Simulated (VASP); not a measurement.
# Ni (Fd-3m) in VASP: further runs

Runs on Ni. Level: r2SCAN. Tasks: single point.

All numbers are computed with VASP 6.6.1; they aren't measurements. Logs are shortened: lines on timing, memory, paths and dates and some standing lists are left out, and cuts for length are marked.

## Step 1: The cell of the first run

It takes space group Fd-3m (No. 227, cubic). The conventional cell has a = 5.080 Å, b = 5.080 Å, c = 5.080 Å, α = 90.00°, β = 90.00°, γ = 90.00°. Within 2.9 Å of Ni (site symmetry -43m) lie 4 Ni at 2.20 Å.

## Step 2: Single point, r2SCAN (volume scaled by 1.04)

Contents of POSCAR:

```
Ni
1.0
    0.0000000000      2.5401952769      2.5401952769
    2.5401952769      0.0000000000      2.5401952769
    2.5401952769      2.5401952769      0.0000000000
Ni
2
Direct
    0.1250000000      0.1250000000      0.1250000000
    0.8750000000      0.8750000000      0.8750000000
```

Contents of INCAR.step1:

```
SYSTEM = Ni
ALGO = Normal
EDIFF = 1E-4
ENCUT = 520
GGA = PE
ISMEAR = -1
LASPH = .True.
LCHARG = .False.
LREAL = .False.
LWAVE = .True.
NBANDS = 17
NELM = 80
PREC = Accurate
SIGMA = 0.1
```

Contents of INCAR.step2:

```
SYSTEM = Ni
ALGO = Normal
EDIFF = 1E-7
ENCUT = 520
ISIF = 2
ISMEAR = -1
ISTART = 1
LASPH = .True.
LCHARG = .False.
LMIXTAU = .True.
LREAL = .False.
LWAVE = .False.
METAGGA = R2SCAN
NBANDS = 17
NELM = 80
PREC = Accurate
SIGMA = 0.1
```

Contents of KPOINTS:

```
k-points
0
Gamma
  12 12 12
  0 0 0
```

Potentials or basis: VASP PAW PBE potentials, release 64 (Ni).

On the command line:

```console
$ cat potpaw_PBE.64/Ni/POTCAR > POTCAR
$ cp INCAR.step1 INCAR
$ mpirun -np 1 vasp_std > vasp.out
$ cp INCAR.step2 INCAR
$ mpirun -np 1 vasp_std > vasp.out
```

OUTCAR:

```text
SYSTEM = Ni
   EDIFF = 1E-7
   ENCUT = 520
   ISIF = 2
   ISMEAR = -1
   ISTART = 1
   LASPH = .True.
   LREAL = .False.
   METAGGA = R2SCAN
   NELM = 80
   PREC = Accurate

 ion  position               nearest neighbor table
   1  0.125  0.125  0.125-   2 2.20   2 2.20   2 2.20   2 2.20
   2  0.875  0.875  0.875-   1 2.20   1 2.20   1 2.20   1 2.20

  LATTYP: Found a face centered cubic cell.
 ALAT       =     5.0803905538

  Lattice vectors:

 A1 = (   0.0000000000,   2.5401952769,   2.5401952769)
 A2 = (   2.5401952769,   0.0000000000,   2.5401952769)
 A3 = (   2.5401952769,   2.5401952769,   0.0000000000)

Analysis of symmetry for initial positions (statically):
=====================================================================
 Subroutine PRICEL returns:
 Original cell was already a primitive cell.

 Routine SETGRP: Setting up the symmetry group for a
 face centered cubic supercell.

 Subroutine GETGRP returns: Found 48 space group operations
 (whereof 12 operations were pure point group operations)
 out of a pool of 48 trial point group operations.

The static configuration has the point symmetry D_3d.
 The point group associated with its full space group is O_h .

Analysis of symmetry for dynamics (positions and initial velocities):
=====================================================================
 Subroutine PRICEL returns:
 Original cell was already a primitive cell.

 Routine SETGRP: Setting up the symmetry group for a
 face centered cubic supercell.

 Subroutine GETGRP returns: Found 48 space group operations
 (whereof 12 operations were pure point group operations)
 out of a pool of 48 trial point group operations.

The dynamic configuration has the point symmetry D_3d.
 The point group associated with its full space group is O_h .

 Subroutine INISYM returns: Found 48 space group operations
 (whereof 12 operations are pure point group operations),
 and found     1 'primitive' translations

----------------------------------------------------------------------------------------

                                     Primitive cell

  volume of cell :      32.7817

  direct lattice vectors                    reciprocal lattice vectors
     0.000000000  2.540195277  2.540195277    -0.196835261  0.196835261  0.196835261
     2.540195277  0.000000000  2.540195277     0.196835261 -0.196835261  0.196835261
     2.540195277  2.540195277  0.000000000     0.196835261  0.196835261 -0.196835261

  length of vectors
     3.592378612  3.592378612  3.592378612     0.340928673  0.340928673  0.340928673

  position of ions in fractional coordinates (direct lattice)
     0.125000000  0.125000000  0.125000000
     0.875000000  0.875000000  0.875000000

  ion indices of the primitive-cell ions
   primitive index   ion index
                 1           1
                 2           2

----------------------------------------------------------------------------------------

 KPOINTS: k-points

Automatic generation of k-mesh.
 Grid dimensions read from file:
 generate k-points for:   12   12   12

 Generating k-lattice:

  Cartesian coordinates                     Fractional coordinates (reciprocal lattice)
    -0.016402938  0.016402938  0.016402938     0.083333333  0.000000000  0.000000000
     0.016402938 -0.016402938  0.016402938     0.000000000  0.083333333  0.000000000
     0.016402938  0.016402938 -0.016402938     0.000000000  0.000000000  0.083333333

  Length of vectors
     0.028410723  0.028410723  0.028410723

  Shift w.r.t. Gamma in fractional coordinates (k-lattice)
     0.000000000  0.000000000  0.000000000

 Subroutine IBZKPT returns following result:
 ===========================================

 Found     72 irreducible k-points:

 Following reciprocal coordinates:
            Coordinates               Weight
  0.000000  0.000000  0.000000      1.000000
  0.083333  0.000000  0.000000      8.000000
  0.166667  0.000000  0.000000      8.000000
  0.250000  0.000000  0.000000      8.000000
  0.333333  0.000000  0.000000      8.000000
  0.416667  0.000000  0.000000      8.000000
[... 16 lines left out ...]
  0.500000  0.166667  0.000000     24.000000
 -0.416667  0.166667  0.000000     24.000000
 [... further k-points ...]
   k-points           NKPTS =     72   k-points in BZ     NKDIM =     72   number of bands    NBANDS=     17
   number of dos      NEDOS =    301   number of ions     NIONS =      2
   total plane-waves  NPLWV =  21952
   dimension x,y,z NGX =    28 NGY =   28 NGZ =   28
   dimension x,y,z NGXF=    56 NGYF=   56 NGZF=   56
   ions per type =               2
   NGX,Y,Z   is equivalent  to a cutoff of  12.96, 12.96, 12.96 a.u.
   NGXF,Y,Z  is equivalent  to a cutoff of  25.92, 25.92, 25.92 a.u.
 SYSTEM =  Ni
   PREC   = accura    normal or accurate (medium, high low for compatibility)
   ISTART =      1    job   : 0-new  1-cont  2-samecut
   ICHARG =      0    charge: 1-file 2-atom 10-const
   ISPIN  =      1    spin polarized calculation?
   LNONCOLLINEAR =      F non collinear calculations
   LSORBIT =      F    spin-orbit coupling
   LASPH  =      T    aspherical Exc in radial PAW
   ENCUT  =  520.0 eV  38.22 Ry    6.18 a.u.   6.68  6.68  6.68*2*pi/ulx,y,z
   NELM   =     80;   NELMIN=  2; NELMDL=  0     # of ELM steps
   EDIFF  = 0.1E-06   stopping-criterion for ELM
   LREAL  =      F    real-space projection
   EDIFFG = 0.1E-05   stopping-criterion for IOM
   NSW    =      0    number of steps for IOM
   IBRION =     -1    ionic relax: 0-MD 1-quasi-New 2-CG
   NFREE  =      0    steps in history (QN), initial steepest desc. (CG)
   ISIF   =      2    stress and relaxation
   ISYM   =      2    0-nonsym 1-usesym 2-fastsym
   POTIM  = 0.5000    time-step for ionic-motion
   TEBEG  =    0.0;   TEEND  =   0.0 temperature during run
   PSTRESS=    0.0 pullay stress
   NELECT =      20.0000    total number of electrons
   NUPDOWN=      -1.0000    fix difference up-down
   EMIN   =  10.00;   EMAX   =-10.00  energy-range for DOS
   EFERMI =   0.00;   METHOD = LEGACY
   ISMEAR =    -1;   SIGMA  =   0.10  broadening in eV -4-tet -1-fermi 0-gaus
   EFERMI_NEDOS =   21; number of points for ismear=-14 and -15
   IALGO  =     38    algorithm
   IMIX   =      4    mixing-type and parameters
     AMIX     =   0.40;   BMIX     =  1.00
     AMIX_MAG =   1.60;   BMIX_MAG =  1.00
  volume/ion in A,a.u.               =      16.39       110.61
  Fermi-wavevector in a.u.,A,eV,Ry     =   1.388485  2.623855 26.230528  1.927889
  Thomas-Fermi vector in A             =   2.512606
   LORBIT       =      0    0 simple, 1 ext, 2 COOP (PROOUT), +10 PAW based schemes
   METAGGA = R2SCAN    functional components
   LHFCALC =     F    Hartree Fock is set to
   AEXX    =    0.0000 exact exchange contribution
   IVDW    =     0    specifies the selected vdW correction
   LEPSILON=     F    determine dielectric tensor
   LRPA    =     F    only Hartree local field effects (RPA)
 non-spin polarized calculation
  energy-cutoff  :      520.00
  volume of cell :       32.78
 maximum number of plane-waves:       903
   NGX = 13   NGY = 13   NGZ = 13

 number of electron      19.9999980 magnetization

 Free energy of the ion-electron system (eV)
  ---------------------------------------------------
  ext. energy  EPLUGINS =         0.00000000
  ---------------------------------------------------
  free energy    TOTEN  =       -21.14656485 eV

  energy without entropy =      -20.93604028  energy(sigma->0) =      -21.04130256

 E-fermi :   4.4715     XC(G=0): -11.3620

 val. band max:        4.4680417197   @ k =  -0.3333   0.3333   0.0000
 cond. band min:       4.4717642119   @ k =   0.3333   0.1667   0.0833
 fundamental gap:      0.0037224923
 Fermi energy:         4.4715446765

 k-point     1 :       0.0000    0.0000    0.0000
  band No.  band energies     occupation
      1      -2.1022      2.00000
      2       1.7682      2.00000
      3       1.7682      2.00000
      4       1.8146      2.00000
      5       1.8146      2.00000
      6       1.8146      2.00000
[... 9 lines left out ...]
     16      17.4628      0.00000
     17      17.4629      0.00000

 k-point     2 :       0.0833    0.0000    0.0000
  band No.  band energies     occupation
      1      -1.9730      2.00000
      2       1.6783      2.00000
      3       1.6783      2.00000
      4       1.8206      2.00000
      5       1.9309      2.00000
      6       1.9309      2.00000
[... 9 lines left out ...]
     16      18.3343      0.00000
     17      18.3784      0.00000

 k-point     3 :       0.1667    0.0000    0.0000
  band No.  band energies     occupation
      1      -1.5928      2.00000
      2       1.6148      2.00000
      3       1.6148      2.00000
      4       1.8429      2.00000
      5       2.0570      2.00000
      6       2.0571      2.00000
[... 9 lines left out ...]
     16      19.1994      0.00000
     17      19.1994      0.00000

 k-point     4 :       0.2500    0.0000    0.0000
  band No.  band energies     occupation
      1      -0.9879      2.00000
      2       1.6052      2.00000
      3       1.6052      2.00000
      4       1.8888      2.00000
      5       2.1233      2.00000
      6       2.1233      2.00000
[... 9 lines left out ...]
     16      18.9432      0.00000
     17      18.9432      0.00000
[... 343 lines left out ...]
      1       0.4224      2.00000
      2       1.3763      2.00000
      3       1.8590      2.00000
      4       1.8749      2.00000
      5       2.1249      2.00000
      6       2.3061      2.00000
[... 9 lines left out ...]
     16      19.6367      0.00000
     17      20.6721      0.00000

 k-point    23 :       0.5000    0.1667    0.0000
  band No.  band energies     occupation
      1       1.0298      2.00000
      2       1.4124      2.00000
      3       1.7969      2.00000
      4       1.8328      2.00000
      5       2.1773      2.00000
      6       2.2266      2.00000
[... 9 lines left out ...]
     16      20.0054      0.00000
     17      20.6238      0.00000

 k-point    24 :      -0.4167    0.1667    0.0000
  band No.  band energies     occupation
      1       1.1009      2.00000
      2       1.5275      2.00000
      3       1.6850      2.00000
      4       1.8316      2.00000
      5       2.1214      2.00000
      6       2.2757      2.00000
[... 9 lines left out ...]
     16      19.5368      0.00000
     17      20.5426      0.00000

 [... further k-points ...]
[... 5 lines left out ...]
  --------------------------------------------------------------------------------------
  -------------------------------------------------------------------------------------
  Total       -0.7607674     -0.7607674     -0.7607674      0.0000000     -0.0000000      0.0000000
  in kB      -37.1818654    -37.1818654    -37.1818654      0.0000000     -0.0000000      0.0000000
  external PRESSURE =     -37.1818654 kB  Pullay stress =       0.0000000 kB

 VOLUME and BASIS-vectors are now :
 -----------------------------------------------------------------------------
  energy-cutoff  :      520.00
  volume of cell :       32.78
      direct lattice vectors                 reciprocal lattice vectors
     0.000000000  2.540195277  2.540195277    -0.196835261  0.196835261  0.196835261
     2.540195277  0.000000000  2.540195277     0.196835261 -0.196835261  0.196835261
     2.540195277  2.540195277  0.000000000     0.196835261  0.196835261 -0.196835261

 POSITION                                       TOTAL-FORCE (eV/Angst)
 -----------------------------------------------------------------------------------
      0.63505      0.63505      0.63505         0.000000      0.000000      0.000000
      4.44534      4.44534      4.44534        -0.000000     -0.000000     -0.000000
 -----------------------------------------------------------------------------------
    total drift:                                0.000000      0.000000     -0.000000

  FREE ENERGIE OF THE ION-ELECTRON SYSTEM (eV)
  ---------------------------------------------------
  free  energy   TOTEN  =       -21.1465648484 eV

  energy  without entropy=      -20.9360402806  energy(sigma->0) =      -21.04130256
```

Run time: 2 min. Hardware: 1 thread of Intel Xeon Platinum 8488C (Sapphire Rapids), shared host; peak memory 0.18 GiB.

Results:

```yaml
Free_energy: -21.1466 eV
Pressure: -3.7 GPa
Band_gap_on_the_k_mesh: zero (band 10 reaches 4.55 eV, above the bottom of band 11 at 4.24 eV)
```

Levels at points of the mesh, in eV from the Fermi level:
| k point | band 8 | band 9 | band 10 | band 11 | band 12 | band 13 |
| --- | --- | --- | --- | --- | --- | --- |
| (0.00, 0.00, 0.00) | -1.09 | -1.09 | -0.12 | -0.12 | 12.43 | 12.43 |
| (0.50, 0.00, 0.00) | -0.79 | -0.79 | -0.23 | -0.23 | 0.98 | 9.11 |
| (0.50, 0.50, 0.00) | -1.36 | -0.09 | -0.09 | 1.48 | 1.48 | 4.83 |

Caveat: the PAW data sets were made with another functional, which shifts forces and pressure a little; the run has no spin polarisation. Spin polarisation is off, so any magnetic state and its effect on volume and gap are missing.

## Step 3: Single point, r2SCAN (volume scaled by 1.08)

Contents of POSCAR:

```
Ni
1.0
    0.0000000000      2.5723530613      2.5723530613
    2.5723530613      0.0000000000      2.5723530613
    2.5723530613      2.5723530613      0.0000000000
Ni
2
Direct
    0.1250000000      0.1250000000      0.1250000000
    0.8750000000      0.8750000000      0.8750000000
```

Contents of INCAR.step1:

```
  PREC = Accurate
  ENCUT = 520
  ISMEAR = -1
  SIGMA = 0.1
  LREAL = F
  LASPH = T
  NELM = 100
  NBANDS = 17
  GGA = PE
  ALGO = Normal
  EDIFF = 1E-4
  LWAVE = T
  LCHARG = F
```

Contents of INCAR.step2:

```
  PREC = Accurate
  ENCUT = 520
  EDIFF = 1E-6
  ISMEAR = -1
  SIGMA = 0.1
  LREAL = F
  LASPH = T
  NELM = 100
  ALGO = Normal
  ISIF = 2
  LWAVE = F
  LCHARG = F
  METAGGA = R2SCAN
  LMIXTAU = T
  NBANDS = 17
  ISTART = 1
```

Contents of KPOINTS:

```
Automatic mesh
0
Gamma
  12 12 12
```

Potentials or basis: VASP PAW PBE potentials, release 64 (Ni).

On the command line:

```console
$ cat potpaw_PBE.64/Ni/POTCAR > POTCAR
$ cp INCAR.step1 INCAR
$ mpirun -np 1 vasp_std > vasp.out
$ cp INCAR.step2 INCAR
$ mpirun -np 1 vasp_std > vasp.out
```

OUTCAR:

```text
PREC = Accurate
   ENCUT = 520
   EDIFF = 1E-6
   ISMEAR = -1
   LREAL = F
   LASPH = T
   NELM = 100
   ISIF = 2
   METAGGA = R2SCAN
   ISTART = 1

 ion  position               nearest neighbor table
   1  0.125  0.125  0.125-   2 2.23   2 2.23   2 2.23   2 2.23
   2  0.875  0.875  0.875-   1 2.23   1 2.23   1 2.23   1 2.23

  LATTYP: Found a face centered cubic cell.
 ALAT       =     5.1447061226

  Lattice vectors:

 A1 = (   0.0000000000,   2.5723530613,   2.5723530613)
 A2 = (   2.5723530613,   0.0000000000,   2.5723530613)
[... 649 lines left out ...]
      4       1.6064      2.00000
      5       1.8638      2.00000
      6       2.0239      2.00000
[... 9 lines left out ...]
     16      18.8534      0.00000
     17      19.7756      0.00000

 [... further k-points ...]
[... 5 lines left out ...]
  --------------------------------------------------------------------------------------
  -------------------------------------------------------------------------------------
  Total       -1.4013141     -1.4013141     -1.4013141     -0.0000000      0.0000000      0.0000000
  in kB      -65.9514490    -65.9514490    -65.9514490     -0.0000000      0.0000000      0.0000000
  external PRESSURE =     -65.9514490 kB  Pullay stress =       0.0000000 kB

 VOLUME and BASIS-vectors are now :
 -----------------------------------------------------------------------------
  energy-cutoff  :      520.00
  volume of cell :       34.04
      direct lattice vectors                 reciprocal lattice vectors
     0.000000000  2.572353061  2.572353061    -0.194374562  0.194374562  0.194374562
     2.572353061  0.000000000  2.572353061     0.194374562 -0.194374562  0.194374562
     2.572353061  2.572353061  0.000000000     0.194374562  0.194374562 -0.194374562

 POSITION                                       TOTAL-FORCE (eV/Angst)
 -----------------------------------------------------------------------------------
      0.64309      0.64309      0.64309        -0.000000      0.000000     -0.000000
      4.50162      4.50162      4.50162         0.000000     -0.000000      0.000000
 -----------------------------------------------------------------------------------
    total drift:                                0.000000      0.000000     -0.000000

  FREE ENERGIE OF THE ION-ELECTRON SYSTEM (eV)
  ---------------------------------------------------
  free  energy   TOTEN  =       -21.1052862599 eV

  energy  without entropy=      -20.8898253878  energy(sigma->0) =      -20.99755582
```

Wall time 1.7 min (1 thread of Intel Xeon Platinum 8488C (Sapphire Rapids), shared host); peak memory 0.18 GiB.

What came out:

```
Free energy            : -21.1053 eV
Pressure               : -6.6 GPa
Band gap on the k mesh : zero (band 10 reaches 4.18 eV, above the bottom of band 11 at 3.89 eV)
```

Caveat: the PAW data sets were made with another functional, which shifts forces and pressure a little; the run has no spin polarisation. Spin polarisation is off, so any magnetic state and its effect on volume and gap are missing.

## Step 4: Single point, r2SCAN (volume scaled by 1.12)

Contents of POSCAR:

```
Ni
1.0
    0.0000000000      2.6037263125      2.6037263125
    2.6037263125      0.0000000000      2.6037263125
    2.6037263125      2.6037263125      0.0000000000
Ni
2
Direct
    0.1250000000      0.1250000000      0.1250000000
    0.8750000000      0.8750000000      0.8750000000
```

Contents of INCAR.step1:

```
PREC = Accurate ; ENCUT = 520
ISMEAR = -1 ; SIGMA = 0.1
LREAL = False ; LASPH = True
NELM = 100 ; NBANDS = 17
GGA = PE ; ALGO = Normal
EDIFF = 1E-4 ; LWAVE = True
LCHARG = False
```

Contents of INCAR.step2:

```
PREC = Accurate ; ENCUT = 520
EDIFF = 1E-6 ; ISMEAR = -1
SIGMA = 0.1 ; LREAL = False
LASPH = True ; NELM = 100
ALGO = Normal ; ISIF = 2
LWAVE = False ; LCHARG = False
METAGGA = R2SCAN ; LMIXTAU = True
NBANDS = 17 ; ISTART = 1
```

Contents of KPOINTS:

```
regular mesh
0
Gamma
  12 12 12
```

On the command line:

```console
$ cat potpaw_PBE.64/Ni/POTCAR > POTCAR
$ cp INCAR.step1 INCAR
$ mpirun -np 1 vasp_std > vasp.out
$ cp INCAR.step2 INCAR
$ mpirun -np 1 vasp_std > vasp.out
```

Run time: 96 s. Hardware: 1 thread of Intel Xeon Platinum 8488C (Sapphire Rapids), shared host; peak memory 0.18 GiB.

It converged, with:

```
Free energy            : -21.0433 eV
Pressure               : -8.9 GPa
Band gap on the k mesh : zero (band 10 reaches 3.84 eV, above the bottom of band 11 at 3.57 eV)
```

Levels at points of the mesh, in eV from the Fermi level:
| k point | band 7 | band 8 | band 9 | band 10 | band 11 | band 12 | band 13 | band 14 |
| --- | --- | --- | --- | --- | --- | --- | --- | --- |
| (0.00, 0.00, 0.00) | -0.98 | -0.98 | -0.98 | -0.12 | -0.12 | 11.75 | 11.75 | 11.75 |
| (0.50, 0.00, 0.00) | -1.10 | -0.73 | -0.73 | -0.21 | -0.21 | 0.88 | 8.65 | 8.65 |
| (0.50, 0.50, 0.00) | -1.23 | -1.23 | -0.08 | -0.08 | 1.38 | 1.38 | 4.69 | 4.69 |

Caveat: the PAW data sets were made with another functional, which shifts forces and pressure a little; the run has no spin polarisation. Spin polarisation is off, so any magnetic state and its effect on volume and gap are missing.

## Step 5: Summary

| cell | gap on the mesh (eV) | pressure (GPa) |
| --- | --- | --- |
| a = 3.592 Å, angles 60.0°, 2 atoms | none | -3.7 |
| a = 3.638 Å, angles 60.0°, 2 atoms | none | -6.6 |
| a = 3.682 Å, angles 60.0°, 2 atoms | none | -8.9 |

Alike in all rows: task single point; level r2SCAN; potentials or basis VASP PAW PBE potentials, release 64 (Ni); no spin polarisation; k mesh 12 × 12 × 12; cutoff (eV) 520; smearing fermi-dirac 0.1 eV.

Caveats: the PAW data sets were made with another functional, which shifts forces and pressure a little; the run has no spin polarisation.

Total energies depend on the potentials used, so only differences within one code and one set of settings carry meaning.
